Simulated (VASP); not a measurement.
# Zn3HgS4 (I-42m) in VASP: notebook

The runs below take Zn3HgS4 through single point, with PBE.

All numbers are computed with VASP 6.6.1; they aren't measurements. Logs are shortened: lines on timing, memory, paths and dates and some standing lists are left out, and cuts for length are marked.

## (1) The cell of the first run

Symmetry: I-42m, No. 121, tetragonal system. Conventional cell: a = 5.579 Å, b = 5.579 Å, c = 11.121 Å, α = 90.00°, β = 90.00°, γ = 90.00°. Zn (site symmetry -4) has 4 S at 2.37 Å within 3.1 Å. Zn (site symmetry -42m) has 4 S at 2.36 Å within 3.1 Å. S (site symmetry m) has 3 Zn at 2.36 to 2.37 Å and 1 Hg at 2.57 Å within 3.1 Å. Within 3.4 Å of Hg (site symmetry -42m) lie 4 S at 2.57 Å.

## (2) Single point, PBE

Input file INCAR:

```
SYSTEM = Zn3HgS4
PREC = Accurate ; ENCUT = 500
EDIFF = 1E-6 ; ISMEAR = 0
SIGMA = 0.01 ; LREAL = .FALSE.
LASPH = .TRUE. ; NELM = 120
ALGO = Normal ; ISIF = 2
LWAVE = .FALSE. ; LCHARG = .TRUE.
GGA = PE ; LELF = .TRUE.
LVHAR = .TRUE. ; NBANDS = 46
GGA_COMPAT = .FALSE.
```

Input file KPOINTS:

```
regular mesh
0
G
  6 6 6
  0 0 0
```

Input file POSCAR:

```
Zn3HgS4
1.0
   -2.7895252097      2.7895252097      5.5604486353
    2.7895252097     -2.7895252097      5.5604486353
    2.7895252097      2.7895252097     -5.5604486353
Zn S Hg
3 4 1
Direct
    0.7500000000      0.2500000000      0.5000000000
    0.5000000000      0.5000000000      0.0000000000
    0.2500000000      0.7500000000      0.5000000000
    0.1344372080      0.6010595044      0.0000000000
    0.8655627920      0.8655627920      0.4666222964
    0.6010595044      0.1344372080      0.0000000000
    0.3989404956      0.3989404956      0.5333777036
    0.0000000000      0.0000000000      0.0000000000
```

Potentials or basis: VASP PAW PBE potentials, release 64 (Zn, S, Hg).

Run with:

```bash
$ cat potpaw_PBE.64/Zn/POTCAR potpaw_PBE.64/S/POTCAR potpaw_PBE.64/Hg/POTCAR > POTCAR
$ mpirun -np 1 vasp_std > vasp.out
```

OUTCAR:

```text
SYSTEM = Zn3HgS4
   PREC = Accurate
   ENCUT = 500
   EDIFF = 1E-6
   ISMEAR = 0
   LREAL = .FALSE.
   LASPH = .TRUE.
   NELM = 120
   ISIF = 2
   GGA = PE

 ion  position               nearest neighbor table
   1  0.750  0.250  0.500-   4 2.37   5 2.37   7 2.37   6 2.37
   2  0.500  0.500  0.000-   4 2.36   5 2.36   6 2.36   7 2.36
   3  0.250  0.750  0.500-   5 2.37   6 2.37   7 2.37   4 2.37
   4  0.134  0.601  0.000-   2 2.36   3 2.37   1 2.37   8 2.57
   5  0.866  0.866  0.467-   2 2.36   1 2.37   3 2.37   8 2.57
   6  0.601  0.134  0.000-   2 2.36   1 2.37   3 2.37   8 2.57
   7  0.399  0.399  0.533-   2 2.36   1 2.37   3 2.37   8 2.57
   8  0.000  0.000  0.000-   4 2.57   6 2.57   5 2.57   7 2.57

  LATTYP: Found a body centered tetragonal cell.
 ALAT       =     5.5790504194
 C/A-ratio  =     1.9933315591

  Lattice vectors:

 A1 = (  -2.7895252097,   2.7895252097,   5.5604486353)
 A2 = (   2.7895252097,  -2.7895252097,   5.5604486353)
 A3 = (   2.7895252097,   2.7895252097,  -5.5604486353)

Analysis of symmetry for initial positions (statically):
=====================================================================
 Subroutine PRICEL returns:
 Original cell was already a primitive cell.

 Routine SETGRP: Setting up the symmetry group for a
 body centered tetragonal supercell.

 Subroutine GETGRP returns: Found  8 space group operations
 (whereof  8 operations were pure point group operations)
 out of a pool of 16 trial point group operations.

The static configuration has the point symmetry D_2d.

Analysis of symmetry for dynamics (positions and initial velocities):
=====================================================================
 Subroutine PRICEL returns:
 Original cell was already a primitive cell.

 Routine SETGRP: Setting up the symmetry group for a
 body centered tetragonal supercell.

 Subroutine GETGRP returns: Found  8 space group operations
 (whereof  8 operations were pure point group operations)
 out of a pool of 16 trial point group operations.

The dynamic configuration has the point symmetry D_2d.

 Subroutine INISYM returns: Found  8 space group operations
 (whereof  8 operations are pure point group operations),
 and found     1 'primitive' translations

----------------------------------------------------------------------------------------

                                     Primitive cell

  volume of cell :     173.0734

  direct lattice vectors                    reciprocal lattice vectors
    -2.789525210  2.789525210  5.560448635     0.000000000  0.179241972  0.089920802
     2.789525210 -2.789525210  5.560448635     0.179241972  0.000000000  0.089920802
     2.789525210  2.789525210 -5.560448635     0.179241972  0.179241972  0.000000000

  length of vectors
     6.817733554  6.817733554  6.817733554     0.200532878  0.200532878  0.253486428

  position of ions in fractional coordinates (direct lattice)
     0.750000000  0.250000000  0.500000000
     0.500000000  0.500000000  0.000000000
     0.250000000  0.750000000  0.500000000
     0.134437208  0.601059504  0.000000000
     0.865562792  0.865562792  0.466622296
     0.601059504  0.134437208  0.000000000
     0.398940496  0.398940496  0.533377704
     0.000000000  0.000000000  0.000000000

  ion indices of the primitive-cell ions
   primitive index   ion index
                 1           1
                 2           2
                 3           3
                 4           4
                 5           5
                 6           6
                 7           7
                 8           8

----------------------------------------------------------------------------------------

 KPOINTS: regular mesh

Automatic generation of k-mesh.
 Grid dimensions read from file:
 generate k-points for:    6    6    6

 Generating k-lattice:

  Cartesian coordinates                     Fractional coordinates (reciprocal lattice)
     0.000000000  0.029873662  0.014986800     0.166666667  0.000000000  0.000000000
     0.029873662  0.000000000  0.014986800     0.000000000  0.166666667  0.000000000
     0.029873662  0.029873662  0.000000000     0.000000000  0.000000000  0.166666667

  Length of vectors
     0.033422146  0.033422146  0.042247738

  Shift w.r.t. Gamma in fractional coordinates (k-lattice)
     0.000000000  0.000000000  0.000000000

 Subroutine IBZKPT returns following result:
 ===========================================

 Found     30 irreducible k-points:

 Following reciprocal coordinates:
            Coordinates               Weight
  0.000000  0.000000  0.000000      1.000000
  0.166667  0.000000  0.000000      8.000000
  0.333333  0.000000  0.000000      8.000000
  0.500000 -0.000000  0.000000      4.000000
  0.166667  0.166667  0.000000      8.000000
  0.333333  0.166667  0.000000     16.000000
[... 16 lines left out ...]
 -0.333333 -0.333333  0.166667      8.000000
 -0.166667 -0.333333  0.166667      8.000000
 [... further k-points ...]
   k-points           NKPTS =     30   k-points in BZ     NKDIM =     30   number of bands    NBANDS=     46
   number of dos      NEDOS =    301   number of ions     NIONS =      8
   total plane-waves  NPLWV = 125000
   dimension x,y,z NGX =    50 NGY =   50 NGZ =   50
   dimension x,y,z NGXF=   100 NGYF=  100 NGZF=  100
   ions per type =               3   4   1
   NGX,Y,Z   is equivalent  to a cutoff of  12.19, 12.19, 12.19 a.u.
   NGXF,Y,Z  is equivalent  to a cutoff of  24.38, 24.38, 24.38 a.u.
 SYSTEM =  Zn3HgS4
   PREC   = accura    normal or accurate (medium, high low for compatibility)
   ISTART =      0    job   : 0-new  1-cont  2-samecut
   ICHARG =      2    charge: 1-file 2-atom 10-const
   ISPIN  =      1    spin polarized calculation?
   LNONCOLLINEAR =      F non collinear calculations
   LSORBIT =      F    spin-orbit coupling
   LASPH  =      T    aspherical Exc in radial PAW
   ENCUT  =  500.0 eV  36.75 Ry    6.06 a.u.  12.43 12.43 12.43*2*pi/ulx,y,z
   NELM   =    120;   NELMIN=  2; NELMDL= -5     # of ELM steps
   EDIFF  = 0.1E-05   stopping-criterion for ELM
   LREAL  =      F    real-space projection
[... 7 lines left out ...]
   TEBEG  =    0.0;   TEEND  =   0.0 temperature during run
   PSTRESS=    0.0 pullay stress
   NELECT =      72.0000    total number of electrons
   NUPDOWN=      -1.0000    fix difference up-down
   EMIN   =  10.00;   EMAX   =-10.00  energy-range for DOS
   EFERMI =   0.00;   METHOD = LEGACY
   ISMEAR =     0;   SIGMA  =   0.01  broadening in eV -4-tet -1-fermi 0-gaus
   EFERMI_NEDOS =   21; number of points for ismear=-14 and -15
   IALGO  =     38    algorithm
   IMIX   =      4    mixing-type and parameters
     AMIX     =   0.40;   BMIX     =  1.00
     AMIX_MAG =   1.60;   BMIX_MAG =  1.00
  volume/ion in A,a.u.               =      21.63       145.99
  Fermi-wavevector in a.u.,A,eV,Ry     =   1.222106  2.309445 20.320886  1.493543
  Thomas-Fermi vector in A             =   2.357265
   LORBIT       =      0    0 simple, 1 ext, 2 COOP (PROOUT), +10 PAW based schemes
   GGA     = PE    functional components
   LHFCALC =     F    Hartree Fock is set to
   AEXX    =    0.0000 exact exchange contribution
   IVDW    =     0    specifies the selected vdW correction
   LEPSILON=     F    determine dielectric tensor
   LRPA    =     F    only Hartree local field effects (RPA)
 non-spin polarized calculation
 Gauss-broadening in eV      SIGMA  =   0.01
  energy-cutoff  :      500.00
  volume of cell :      173.07
 maximum number of plane-waves:      4416
 NGX is ok and might be reduce to    50
   NGX = 25   NGY = 25   NGZ = 25

 number of electron      72.0000030 magnetization

 Free energy of the ion-electron system (eV)
  ---------------------------------------------------
  ext. energy  EPLUGINS =         0.00000000
  ---------------------------------------------------
  free energy    TOTEN  =       -25.01929950 eV

  energy without entropy =      -25.01929950  energy(sigma->0) =      -25.01929950

 E-fermi :   1.9014     XC(G=0):  -9.4179

 val. band max:        1.8355468978   @ k =   0.0000   0.0000   0.0000
 cond. band min:       3.0274844482   @ k =   0.0000   0.0000   0.0000
 fundamental gap:      1.1919375503
 Fermi energy:         1.9014289429

 k-point     1 :       0.0000    0.0000    0.0000
  band No.  band energies     occupation
      1     -11.1189      2.00000
      2     -10.0794      2.00000
      3     -10.0688      2.00000
      4     -10.0688      2.00000
      5      -4.5610      2.00000
      6      -4.5468      2.00000
[... 38 lines left out ...]
     45       8.1539      0.00000
     46       8.1548      0.00000

 k-point     2 :       0.1667    0.0000    0.0000
  band No.  band energies     occupation
      1     -11.0441      2.00000
      2     -10.1277      2.00000
      3     -10.0947      2.00000
      4     -10.0876      2.00000
      5      -4.5618      2.00000
      6      -4.5424      2.00000
[... 38 lines left out ...]
     45       8.3541      0.00000
     46       8.4949      0.00000

 k-point     3 :       0.3333    0.0000    0.0000
  band No.  band energies     occupation
      1     -10.8402      2.00000
      2     -10.2923      2.00000
      3     -10.1356      2.00000
      4     -10.1239      2.00000
      5      -4.5688      2.00000
      6      -4.4934      2.00000
[... 38 lines left out ...]
     45       8.7016      0.00000
     46       8.9884      0.00000

 k-point     4 :       0.5000   -0.0000    0.0000
  band No.  band energies     occupation
      1     -10.6081      2.00000
      2     -10.5084      2.00000
      3     -10.1520      2.00000
      4     -10.1432      2.00000
      5      -4.5644      2.00000
      6      -4.4716      2.00000
[... 920 lines left out ...]
     45       8.6235      0.00000
     46       8.9044      0.00000

 k-point    23 :      -0.3333   -0.3333    0.1667
  band No.  band energies     occupation
      1     -10.7961      2.00000
      2     -10.3294      2.00000
      3     -10.1419      2.00000
      4     -10.1355      2.00000
      5      -4.5599      2.00000
      6      -4.5141      2.00000
[... 38 lines left out ...]
     45       8.8330      0.00000
     46       9.0042      0.00000

 k-point    24 :      -0.1667   -0.3333    0.1667
  band No.  band energies     occupation
      1     -10.9327      2.00000
      2     -10.2394      2.00000
      3     -10.1313      2.00000
      4     -10.0792      2.00000
      5      -4.5790      2.00000
      6      -4.5182      2.00000
[... 38 lines left out ...]
     45       8.5792      0.00000
     46       8.8085      0.00000

 [... further k-points ...]

------------------------ aborting loop because EDIFF is reached ----------------------------------------

  FORCE on cell =-STRESS in cart. coord.  units (eV):
  Direction    XX          YY          ZZ          XY          YZ          ZX
  --------------------------------------------------------------------------------------
  -------------------------------------------------------------------------------------
  Total        0.1965286      0.1965286      0.1911348      0.0000000      0.0000000     -0.0000000
  in kB        1.8193066      1.8193066      1.7693754      0.0000000      0.0000000     -0.0000000
  external PRESSURE =       1.8026628 kB  Pullay stress =       0.0000000 kB

 VOLUME and BASIS-vectors are now :
 -----------------------------------------------------------------------------
  energy-cutoff  :      500.00
  volume of cell :      173.07
      direct lattice vectors                 reciprocal lattice vectors
    -2.789525210  2.789525210  5.560448635     0.000000000  0.179241972  0.089920802
     2.789525210 -2.789525210  5.560448635     0.179241972  0.000000000  0.089920802
     2.789525210  2.789525210 -5.560448635     0.179241972  0.179241972  0.000000000

 POSITION                                       TOTAL-FORCE (eV/Angst)
 -----------------------------------------------------------------------------------
     -0.00000      2.78953      2.78022        -0.000000      0.000000      0.000000
      0.00000      0.00000      5.56045         0.000000     -0.000000     -0.000000
      2.78953     -0.00000      2.78022         0.000000     -0.000000      0.000000
      1.30165     -1.30165      4.08969        -0.009640      0.009640     -0.010899
      1.30165      1.30165      7.03121        -0.009640     -0.009640      0.010899
     -1.30165      1.30165      4.08969         0.009640     -0.009640     -0.010899
      1.48787      1.48787      1.47076         0.009640      0.009640      0.010899
      0.00000      0.00000      0.00000        -0.000000      0.000000      0.000000
 -----------------------------------------------------------------------------------
    total drift:                               -0.000001     -0.000001     -0.000001

  FREE ENERGIE OF THE ION-ELECTRON SYSTEM (eV)
  ---------------------------------------------------
  free  energy   TOTEN  =       -25.0192995037 eV

  energy  without entropy=      -25.0192995037  energy(sigma->0) =      -25.01929950
```

Wall time 8.2 min (1 thread of Intel Xeon 8259CL, shared host); peak memory 0.46 GiB.

What came out:

- Free energy: -25.0193 eV
- Pressure: 0.2 GPa
- Largest force: 0.017 eV/Å
- Band gap on the k mesh: 1.19 eV

Forces on the atoms (eV/Å):
```
Zn   0.000  0.000  0.000
Zn   0.000  0.000  0.000
Zn   0.000  0.000  0.000
S   -0.010  0.010 -0.011
S   -0.010 -0.010  0.011
S    0.010 -0.010 -0.011
S    0.010  0.010  0.011
Hg   0.000  0.000  0.000
```

Levels at points of the mesh, in eV from the valence-band top:
```
           k point  band 33  band 34  band 35  band 36  band 37  band 38  band 39  band 40
(0.00, 0.00, 0.00)    -2.07    -0.08     0.00     0.00     1.19     3.48     3.54     5.45
(0.50, 0.00, 0.00)    -1.64    -1.28    -0.88    -0.76     3.29     4.20     4.83     5.16
(0.50, 0.50, 0.00)    -0.95    -0.84    -0.60    -0.59     2.27     3.00     4.28     4.37
(0.50, 0.50, 0.50)    -1.42    -1.42    -0.91    -0.91     2.73     3.56     3.56     3.89
```

Caveat: spin-orbit coupling is left out, which moves the levels of the heavy elements.

## (3) Single point, PBE (22.28 Å³/atom)

This run uses another cell than the first one, of 22.28 Å³/atom.

Input file INCAR:

```
PREC = Accurate
ENCUT = 500
EDIFF = 1E-6
ISMEAR = 0
SIGMA = 0.01
LREAL = False
LASPH = True
NELM = 120
ALGO = Normal
ISIF = 2
LWAVE = False
LCHARG = False
GGA = PE
NBANDS = 46
GGA_COMPAT = False
```

Input file KPOINTS:

```
regular mesh
0
Gamma
  6 6 6
```

POSCAR, as its differences from that of step 2:

```diff
@@ -2,5 +2,5 @@
 1.0
-   -2.7895252097      2.7895252097      5.5604486353
-    2.7895252097     -2.7895252097      5.5604486353
-    2.7895252097      2.7895252097     -5.5604486353
+   -2.8171460675      2.8171460675      5.6155061628
+    2.8171460675     -2.8171460675      5.6155061628
+    2.8171460675      2.8171460675     -5.6155061628
 Zn S Hg
```

Potentials or basis: VASP PAW PBE potentials, release 64 (Zn, S, Hg).

Run with:

```bash
$ cat potpaw_PBE.64/Zn/POTCAR potpaw_PBE.64/S/POTCAR potpaw_PBE.64/Hg/POTCAR > POTCAR
$ mpirun -np 1 vasp_std > vasp.out
```

Wall time 7.7 min (1 thread of Intel Xeon 8259CL, shared host); peak memory 0.46 GiB.

Results (log left out):

```yaml
Free_energy: -24.9967 eV
Pressure: -1.7 GPa
Band_gap_on_the_k_mesh: 1.10 eV
```

Levels at points of the mesh, in eV from the valence-band top:
```
           k point  band 32  band 33  band 34  band 35  band 36  band 37  band 38  band 39  band 40  band 41
(0.00, 0.00, 0.00)    -1.97    -1.97    -0.08     0.00     0.00     1.10     3.45     3.60     5.33     5.60
(0.50, 0.00, 0.00)    -1.70    -1.56    -1.21    -0.84    -0.73     3.19     4.08     4.78     5.03     5.19
(0.50, 0.50, 0.00)    -0.96    -0.90    -0.79    -0.56    -0.56     2.21     2.95     4.20     4.27     6.17
(0.50, 0.50, 0.50)    -1.67    -1.35    -1.35    -0.85    -0.85     2.68     3.61     3.61     3.79     4.33
```

Caveat: spin-orbit coupling is left out, which moves the levels of the heavy elements.

(Part 1 of 2 ends here.)
